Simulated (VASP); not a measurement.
# PbS (P-6m2) in VASP: a series of runs

Runs on PbS. Level: PBE0. Tasks: single point.

All numbers are computed with VASP 6.6.1; they aren't measurements. Logs are shortened: lines on timing, memory, paths and dates and some standing lists are left out, and cuts for length are marked.

### 1 The cell of the first run

The structure is hexagonal, space group P-6m2 (No. 187). Conventional cell: a = 4.090 Å, b = 4.090 Å, c = 3.788 Å, α = 90.00°, β = 90.00°, γ = 120.00°. Pb (site symmetry -6m2) has 6 S at 3.03 Å and 8 Pb at 3.79 to 4.09 Å within 4.1 Å. S (site symmetry -6m2) has 6 Pb at 3.03 Å and 8 S at 3.79 to 4.09 Å within 4.1 Å.

### 2 Single point, PBE0

Contents of POSCAR:

```
PbS
1.0
    4.0896976867      0.0000000000      0.0000000000
   -2.0448488433      3.5417820905      0.0000000000
    0.0000000000      0.0000000000      3.7881670000
Pb S
1 1
Direct
    0.0000000000      0.0000000000      0.0000000000
    0.6666666667      0.3333333333      0.5000000000
```

Contents of INCAR.step1:

```
SYSTEM = PbS
PREC = Accurate
ENCUT = 520
EDIFF = 1E-5
ISMEAR = -1
SIGMA = 0.05
LREAL = .False.
LASPH = .True.
NELM = 80
ALGO = Normal
ISIF = 2
LWAVE = .True.
LCHARG = .False.
NBANDS = 17
GGA = PE
KPAR = 2
```

Contents of INCAR.step2:

```
SYSTEM = PbS
PREC = Accurate
ENCUT = 520
EDIFF = 1E-6
ISMEAR = -1
SIGMA = 0.05
LREAL = .False.
LASPH = .True.
NELM = 80
ALGO = Normal
ISIF = 2
LWAVE = .False.
LCHARG = .False.
GGA = PE
LHFCALC = .True.
AEXX = 0.25
PRECFOCK = Normal
NBANDS = 17
ISTART = 1
KPAR = 2
```

Contents of KPOINTS:

```
Automatic mesh
0
Gamma
  6 6 6
  0 0 0
```

Potentials or basis: VASP PAW PBE potentials, release 64 (Pb_d, S).

Run with:

```sh
$ cat potpaw_PBE.64/Pb_d/POTCAR potpaw_PBE.64/S/POTCAR > POTCAR
$ cp INCAR.step1 INCAR
$ mpirun -np 2 vasp_std > vasp.out
$ cp INCAR.step2 INCAR
$ mpirun -np 2 vasp_std > vasp.out
```

OUTCAR:

```text
SYSTEM = PbS
   PREC = Accurate
   ENCUT = 520
   EDIFF = 1E-6
   ISMEAR = -1
   LREAL = .False.
   LASPH = .True.
   NELM = 80
   ISIF = 2
   GGA = PE
   LHFCALC = .True.
   AEXX = 0.25
   PRECFOCK = Normal
   ISTART = 1

 ion  position               nearest neighbor table
   1  0.000  0.000  0.000-   2 3.03   2 3.03   2 3.03   2 3.03   2 3.03   2 3.03
   2  0.667  0.333  0.500-   1 3.03   1 3.03   1 3.03   1 3.03   1 3.03   1 3.03

  LATTYP: Found a hexagonal cell.
 ALAT       =     4.0896976867
 C/A-ratio  =     0.9262706660

  Lattice vectors:

 A1 = (   4.0896976867,   0.0000000000,   0.0000000000)
 A2 = (  -2.0448488433,   3.5417820905,   0.0000000000)
 A3 = (   0.0000000000,   0.0000000000,   3.7881670000)

Analysis of symmetry for initial positions (statically):
=====================================================================
 Subroutine PRICEL returns:
 Original cell was already a primitive cell.

 Routine SETGRP: Setting up the symmetry group for a
 hexagonal supercell.

 Subroutine GETGRP returns: Found 12 space group operations
 (whereof 12 operations were pure point group operations)
 out of a pool of 24 trial point group operations.

The static configuration has the point symmetry D_3h.

Analysis of symmetry for dynamics (positions and initial velocities):
=====================================================================
 Subroutine PRICEL returns:
 Original cell was already a primitive cell.

 Routine SETGRP: Setting up the symmetry group for a
 hexagonal supercell.

 Subroutine GETGRP returns: Found 12 space group operations
 (whereof 12 operations were pure point group operations)
 out of a pool of 24 trial point group operations.

The dynamic configuration has the point symmetry D_3h.

 Subroutine INISYM returns: Found 12 space group operations
 (whereof 12 operations are pure point group operations),
 and found     1 'primitive' translations

----------------------------------------------------------------------------------------

                                     Primitive cell

  volume of cell :      54.8709

  direct lattice vectors                    reciprocal lattice vectors
     4.089697687  0.000000000  0.000000000     0.244516851  0.141171870  0.000000000
    -2.044848843  3.541782090  0.000000000     0.000000000  0.282343740  0.000000000
     0.000000000  0.000000000  3.788167000     0.000000000  0.000000000  0.263979914

  length of vectors
     4.089697687  4.089697687  3.788167000     0.282343740  0.282343740  0.263979914

[... 87 lines left out ...]
   ISYM   =      3    0-nonsym 1-usesym 2-fastsym
   POTIM  = 0.5000    time-step for ionic-motion
   TEBEG  =    0.0;   TEEND  =   0.0 temperature during run
   PSTRESS=    0.0 pullay stress
   NELECT =      20.0000    total number of electrons
   NUPDOWN=      -1.0000    fix difference up-down
   EMIN   =  10.00;   EMAX   =-10.00  energy-range for DOS
   EFERMI =   0.00;   METHOD = LEGACY
   ISMEAR =    -1;   SIGMA  =   0.05  broadening in eV -4-tet -1-fermi 0-gaus
   EFERMI_NEDOS =   21; number of points for ismear=-14 and -15
   IALGO  =     38    algorithm
   IMIX   =      1    mixing-type and parameters
     AMIX     =   0.40;   BMIX     =  1.00
     AMIX_MAG =   1.60;   BMIX_MAG =  1.00
  volume/ion in A,a.u.               =      27.44       185.14
  Fermi-wavevector in a.u.,A,eV,Ry     =   1.169421  2.209885 18.606576  1.367545
  Thomas-Fermi vector in A             =   2.305894
   LORBIT       =      0    0 simple, 1 ext, 2 COOP (PROOUT), +10 PAW based schemes
   GGA     = PE    functional components
   LHFCALC =     T    Hartree Fock is set to
   PRECFOCK=normal    Normal, Fast or Accurate (Low or Medium for compatibility)
   ENCUT4O =  -1.0   cutoff for four orbital integrals eV
   NKREDX  =     1    reduce k-point grid by
   NKREDY  =     1    reduce k-point grid by
   NKREDZ  =     1    reduce k-point grid by
   AEXX    =    0.2500 exact exchange contribution
   HFSCREEN=    0.0000 screening length (either q_TF or 0.3 A-1)
   HFSCREENC=   0.0000 screening length for correlation (either q_TF or 0.3 A-1)
   ENCUTFOCK=  -1.0 apply spherical cutoff to Coloumb kernel
   IVDW    =     0    specifies the selected vdW correction
   LEPSILON=     F    determine dielectric tensor
   LRPA    =     F    only Hartree local field effects (RPA)
 non-spin polarized calculation
  energy-cutoff  :      520.00
  volume of cell :       54.87
 maximum number of plane-waves:      1506
  NGX = 24; NGY = 24; NGZ = 24

 number of electron      19.9999998 magnetization

 Free energy of the ion-electron system (eV)
  ---------------------------------------------------
  ext. energy  EPLUGINS =         0.00000000
  ---------------------------------------------------
  free energy    TOTEN  =       -11.14829102 eV

  energy without entropy =      -11.14803335  energy(sigma->0) =      -11.14816218

 E-fermi :   4.9634     XC(G=0):  -7.4669

 val. band max:        4.7904586340   @ k =   0.3333   0.3333   0.5000
 cond. band min:       5.1355388426   @ k =   0.3333   0.3333   0.0000
 fundamental gap:      0.3450802086
 Fermi energy:         4.9633791906

 k-point     1 :       0.0000    0.0000    0.0000
  band No.  band energies     occupation
      1     -14.2010      2.00000
      2     -14.1840      2.00000
      3     -14.1840      2.00000
      4     -14.0865      2.00000
      5     -14.0865      2.00000
      6     -10.1991      2.00000
[... 457 lines left out ...]
      4     -14.1280      2.00000
      5     -14.0487      2.00000
      6      -8.5252      2.00000
[... 9 lines left out ...]
     16      16.7942      0.00000
     17      18.5801      0.00000

 [... further k-points ...]

------------------------ aborting loop because EDIFF is reached ----------------------------------------

  FORCE on cell =-STRESS in cart. coord.  units (eV):
  Direction    XX          YY          ZZ          XY          YZ          ZX
  --------------------------------------------------------------------------------------
  -------------------------------------------------------------------------------------
  Total       -0.5036312     -0.5036312     -0.5609985     -0.0000000      0.0000000      0.0000000
  in kB      -14.7055418    -14.7055418    -16.3806113     -0.0000000      0.0000000      0.0000000
  external PRESSURE =     -15.2638983 kB  Pullay stress =       0.0000000 kB

 VOLUME and BASIS-vectors are now :
 -----------------------------------------------------------------------------
  energy-cutoff  :      520.00
  volume of cell :       54.87
      direct lattice vectors                 reciprocal lattice vectors
     4.089697687  0.000000000  0.000000000     0.244516851  0.141171870  0.000000000
    -2.044848843  3.541782090  0.000000000     0.000000000  0.282343740  0.000000000
     0.000000000  0.000000000  3.788167000     0.000000000  0.000000000  0.263979914

 POSITION                                       TOTAL-FORCE (eV/Angst)
 -----------------------------------------------------------------------------------
      0.00000      0.00000      0.00000        -0.000000      0.000000      0.000000
      2.04485      1.18059      1.89408         0.000000     -0.000000      0.000000
 -----------------------------------------------------------------------------------
    total drift:                                0.000001     -0.000003     -0.000001

  FREE ENERGIE OF THE ION-ELECTRON SYSTEM (eV)
  ---------------------------------------------------
  free  energy   TOTEN  =       -11.1482910164 eV

  energy  without entropy=      -11.1480333509  energy(sigma->0) =      -11.14816218
```

OUTCAR.step1:

```text
SYSTEM = PbS
   PREC = Accurate
   ENCUT = 520
   EDIFF = 1E-5
   ISMEAR = -1
   LREAL = .False.
[... 702 lines left out ...]
      0.00000      0.00000      0.00000        -0.000000     -0.000000      0.000000
      2.04485      1.18059      1.89408         0.000000      0.000000      0.000000
 -----------------------------------------------------------------------------------
    total drift:                               -0.000000      0.000000      0.000000

  FREE ENERGIE OF THE ION-ELECTRON SYSTEM (eV)
  ---------------------------------------------------
  free  energy   TOTEN  =        -8.5291669822 eV

  energy  without entropy=       -8.5284065081  energy(sigma->0) =       -8.52878675
```

Run time: 46 min. Hardware: 2 MPI ranks of Intel Xeon Platinum 8259CL at 2.50GHz (Skylake/Cascade Lake), shared host; peak memory 0.2 GiB.

What came out:

* Free energy: -11.1483 eV
* Pressure: -1.5 GPa
* Band gap on the k mesh: zero (bands 10 and 11 overlap by 0.35 eV)

Caveat: the PAW data sets were made with another functional, which shifts forces and pressure a little; spin-orbit coupling is left out, which moves the levels of the heavy elements.

### 3 Single point, PBE0

This run uses another cell than the first one, of 27.98 Å³/atom.

Contents of POSCAR:

```
PbS
1.0
    4.1167825667      0.0000000000      0.0000000000
   -2.0583912833      3.5652382846      0.0000000000
    0.0000000000      0.0000000000      3.8132549298
Pb S
1 1
Direct
    0.0000000000      0.0000000000      0.0000000000
    0.6666666667      0.3333333333      0.5000000000
```

Contents of INCAR.step1:

```
SYSTEM = PbS
PREC = Accurate ; ENCUT = 520
EDIFF = 1E-5 ; ISMEAR = -1
SIGMA = 0.05 ; LREAL = .False.
LASPH = .True. ; NELM = 100
ALGO = Normal ; ISIF = 2
LWAVE = .True. ; GGA = PE
NBANDS = 17
```

Contents of INCAR.step2:

```
SYSTEM = PbS
PREC = Accurate ; ENCUT = 520
EDIFF = 1E-7 ; ISMEAR = -1
SIGMA = 0.05 ; LREAL = .False.
LASPH = .True. ; NELM = 100
ALGO = Normal ; ISIF = 2
LWAVE = .False. ; LCHARG = .True.
GGA = PE ; LHFCALC = .True.
AEXX = 0.25 ; PRECFOCK = Normal
LELF = .True. ; LVHAR = .True.
ISTART = 1 ; NBANDS = 17
```

Contents of KPOINTS:

```
regular mesh
0
Gamma
  4 4 4
  0 0 0
```

Potentials or basis: VASP PAW PBE potentials, release 64 (Pb_d, S).

Run with:

```sh
$ cat potpaw_PBE.64/Pb_d/POTCAR potpaw_PBE.64/S/POTCAR > POTCAR
$ cp INCAR.step1 INCAR
$ mpirun -np 1 vasp_std > vasp.out
$ cp INCAR.step2 INCAR
$ mpirun -np 1 vasp_std > vasp.out
```

It took 9.3 min on 1 thread of AMD EPYC 7R13 (Zen 3), shared host; peak memory 0.16 GiB.

It converged, with:

```yaml
Free_energy: -11.1699 eV
Pressure: -2.3 GPa
Band_gap_on_the_k_mesh: 1.41 eV (least direct gap 2.04 eV)
```

Stress tensor (GPa, compression positive):
```
-2.24  0.00  0.00
 0.00 -2.24  0.00
 0.00  0.00 -2.36
```

Levels at points of the mesh, in eV from the valence-band top:
| k point | band 7 | band 8 | band 9 | band 10 | band 11 | band 12 | band 13 | band 14 |
| --- | --- | --- | --- | --- | --- | --- | --- | --- |
| (0.00, 0.00, 0.00) | -7.01 | -2.49 | -1.97 | -1.97 | 4.79 | 4.79 | 6.64 | 8.04 |
| (0.50, 0.00, 0.00) | -9.23 | -3.06 | -1.88 | -1.42 | 3.06 | 5.26 | 6.75 | 6.76 |
| (0.00, 0.00, 0.50) | -9.78 | -1.33 | -1.33 | 0.00 | 2.04 | 5.22 | 5.22 | 9.75 |
| (0.50, 0.00, 0.50) | -7.99 | -4.55 | -4.45 | -1.70 | 3.39 | 4.05 | 4.10 | 9.81 |

Caveat: the k points lie up to 0.44 Å⁻¹ apart; the PAW data sets were made with another functional, which shifts forces and pressure a little; spin-orbit coupling is left out, which moves the levels of the heavy elements. A k mesh can miss the band edges.

### 4 Single point, PBE0

This run uses another cell than the first one, of 28.53 Å³/atom.

Contents of POSCAR:

```
PbS
1.0
    4.1435156701      0.0000000000      0.0000000000
   -2.0717578350      3.5883898313      0.0000000000
    0.0000000000      0.0000000000      3.8380170193
Pb S
1 1
Direct
    0.0000000000      0.0000000000      0.0000000000
    0.6666666667      0.3333333333      0.5000000000
```

Contents of INCAR.step1:

```
  ALGO = Normal
  EDIFF = 1E-5
  ENCUT = 520
  GGA = PE
  ISIF = 2
  ISMEAR = -1
  LASPH = T
  LREAL = F
  LWAVE = T
  NBANDS = 17
  NELM = 100
  PREC = Accurate
  SIGMA = 0.05
```

Contents of INCAR.step2:

```
  AEXX = 0.25
  ALGO = Normal
  EDIFF = 1E-6
  ENCUT = 520
  GGA = PE
  ISIF = 2
  ISMEAR = -1
  ISTART = 1
  LASPH = T
  LCHARG = T
  LELF = T
  LHFCALC = T
  LREAL = F
  LVHAR = T
  LWAVE = F
  NBANDS = 17
  NELM = 100
  PREC = Accurate
  PRECFOCK = Normal
  SIGMA = 0.05
```

Contents of KPOINTS:

```
k-points
0
Gamma
  4 4 4
```

Potentials or basis: VASP PAW PBE potentials, release 64 (Pb_d, S).

Run with:

```sh
$ cat potpaw_PBE.64/Pb_d/POTCAR potpaw_PBE.64/S/POTCAR > POTCAR
$ cp INCAR.step1 INCAR
$ mpirun -np 1 vasp_std > vasp.out
$ cp INCAR.step2 INCAR
$ mpirun -np 1 vasp_std > vasp.out
```

OUTCAR:

```text
AEXX = 0.25
   EDIFF = 1E-6
   ENCUT = 520
   GGA = PE
   ISIF = 2
   ISMEAR = -1
   ISTART = 1
   LASPH = T
   LHFCALC = T
   LREAL = F
   NELM = 100
   PREC = Accurate
   PRECFOCK = Normal

 ion  position               nearest neighbor table
   1  0.000  0.000  0.000-   2 3.07   2 3.07   2 3.07   2 3.07   2 3.07   2 3.07
   2  0.667  0.333  0.500-   1 3.07   1 3.07   1 3.07   1 3.07   1 3.07   1 3.07

  LATTYP: Found a hexagonal cell.
 ALAT       =     4.1435156701
 C/A-ratio  =     0.9262706660

  Lattice vectors:

 A1 = (   4.1435156701,   0.0000000000,   0.0000000000)
 A2 = (  -2.0717578350,   3.5883898313,   0.0000000000)
 A3 = (   0.0000000000,   0.0000000000,   3.8380170193)

Analysis of symmetry for initial positions (statically):
=====================================================================
 Subroutine PRICEL returns:
 Original cell was already a primitive cell.

 Routine SETGRP: Setting up the symmetry group for a
 hexagonal supercell.

[... 157 lines left out ...]
  free energy    TOTEN  =       -11.15170332 eV

  energy without entropy =      -11.15170328  energy(sigma->0) =      -11.15170330

 E-fermi :   4.7829     XC(G=0):  -7.3212

 val. band max:        4.0742162285   @ k =   0.0000   0.0000   0.5000
 cond. band min:       5.5811499956   @ k =   0.2500   0.2500   0.5000
 fundamental gap:      1.5069337671
 Fermi energy:         4.7828539503

 k-point     1 :       0.0000    0.0000    0.0000
  band No.  band energies     occupation
      1     -14.6260      2.00000
      2     -14.6221      2.00000
      3     -14.6221      2.00000
      4     -14.5274      2.00000
      5     -14.5274      2.00000
      6     -10.3172      2.00000
[... 217 lines left out ...]
      4     -14.5778      2.00000
      5     -14.4875      2.00000
      6      -8.6205      2.00000
[... 9 lines left out ...]
     16      17.4816      0.00000
     17      18.3841      0.00000

------------------------ aborting loop because EDIFF is reached ----------------------------------------

  FORCE on cell =-STRESS in cart. coord.  units (eV):
  Direction    XX          YY          ZZ          XY          YZ          ZX
  --------------------------------------------------------------------------------------
  -------------------------------------------------------------------------------------
  Total       -1.0717956     -1.0717956     -1.2408671     -0.0000000      0.0000000      0.0000000
  in kB      -30.0917233    -30.0917233    -34.8385736     -0.0000000      0.0000000      0.0000000
  external PRESSURE =     -31.6740067 kB  Pullay stress =       0.0000000 kB

 VOLUME and BASIS-vectors are now :
 -----------------------------------------------------------------------------
  energy-cutoff  :      520.00
  volume of cell :       57.07
      direct lattice vectors                 reciprocal lattice vectors
     4.143515670  0.000000000  0.000000000     0.241340948  0.139338261  0.000000000
    -2.071757835  3.588389831  0.000000000     0.000000000  0.278676523  0.000000000
     0.000000000  0.000000000  3.838017019     0.000000000  0.000000000  0.260551216

 POSITION                                       TOTAL-FORCE (eV/Angst)
 -----------------------------------------------------------------------------------
      0.00000      0.00000      0.00000         0.000000     -0.000000      0.000000
      2.07176      1.19613      1.91901         0.000000      0.000000      0.000000
 -----------------------------------------------------------------------------------
    total drift:                                0.000006      0.000001     -0.000000

  FREE ENERGIE OF THE ION-ELECTRON SYSTEM (eV)
  ---------------------------------------------------
  free  energy   TOTEN  =       -11.1517033180 eV

  energy  without entropy=      -11.1517032828  energy(sigma->0) =      -11.15170330
```

OSZICAR.step1:

```text
N       E                     dE             d eps       ncg     rms          rms(c)
DAV:   1     0.156617632580E+03    0.15662E+03   -0.93548E+03   408   0.118E+03
DAV:   2     0.316634357619E+01   -0.15345E+03   -0.14800E+03   427   0.305E+02
DAV:   3    -0.888409150995E+01   -0.12050E+02   -0.11968E+02   536   0.907E+01
DAV:   4    -0.915962744003E+01   -0.27554E+00   -0.27534E+00   528   0.160E+01
DAV:   5    -0.917114552650E+01   -0.11518E-01   -0.11517E-01   591   0.304E+00    0.424E+00
DAV:   6    -0.850777330671E+01    0.66337E+00   -0.19004E+00   613   0.870E+00    0.306E+00
DAV:   7    -0.850203808190E+01    0.57352E-02   -0.15695E-01   535   0.196E+00    0.180E+00
DAV:   8    -0.850217615808E+01   -0.13808E-03   -0.20861E-02   494   0.141E+00    0.332E-01
DAV:   9    -0.850159774860E+01    0.57841E-03   -0.49215E-03   636   0.500E-01    0.132E-01
DAV:  10    -0.850195534580E+01   -0.35760E-03   -0.63172E-04   480   0.134E-01    0.805E-02
DAV:  11    -0.850196371058E+01   -0.83648E-05   -0.52797E-05   587   0.726E-02
   1 F= -.85019637E+01 E0= -.85016957E+01  d E =-.536062E-03
```

Wall time 8.2 min (1 thread of AMD EPYC 7R13 (Zen 3), shared host); peak memory 0.16 GiB.

Results:

```
Free energy            : -11.1517 eV
Pressure               : -3.2 GPa
Band gap on the k mesh : 1.51 eV (least direct gap 2.07 eV)
```

Stress tensor (GPa, compression positive):
```
-3.01  0.00  0.00
 0.00 -3.01  0.00
 0.00  0.00 -3.48
```

Caveat: the k points lie up to 0.44 Å⁻¹ apart; the PAW data sets were made with another functional, which shifts forces and pressure a little; spin-orbit coupling is left out, which moves the levels of the heavy elements.

### 5 Overview

| cell | k mesh | gap on the mesh (eV) | pressure (GPa) |
| --- | --- | --- | --- |
| a = 4.090, b = 4.090, c = 3.788 Å, angles 90.0, 90.0, 120.0°, 2 atoms | 6 × 6 × 6 | none | -1.5 |
| a = 4.117, b = 4.117, c = 3.813 Å, angles 90.0, 90.0, 120.0°, 2 atoms | 4 × 4 × 4 | 1.41 | -2.3 |
| a = 4.144, b = 4.144, c = 3.838 Å, angles 90.0, 90.0, 120.0°, 2 atoms | 4 × 4 × 4 | 1.51 | -3.2 |

Alike in all rows: task single point; level PBE0; potentials or basis VASP PAW PBE potentials, release 64 (Pb_d, S); no spin polarisation; cutoff (eV) 520; smearing fermi-dirac 0.05 eV.

Caveats: some runs use coarse meshes; the PAW data sets were made with another functional, which shifts forces and pressure a little; spin-orbit coupling is left out, which moves the levels of the heavy elements.

Total energies depend on the potentials used, so only differences within one code and one set of settings carry meaning.

The gap in the log of VASP goes by the Fermi energy; the results here count the filled bands.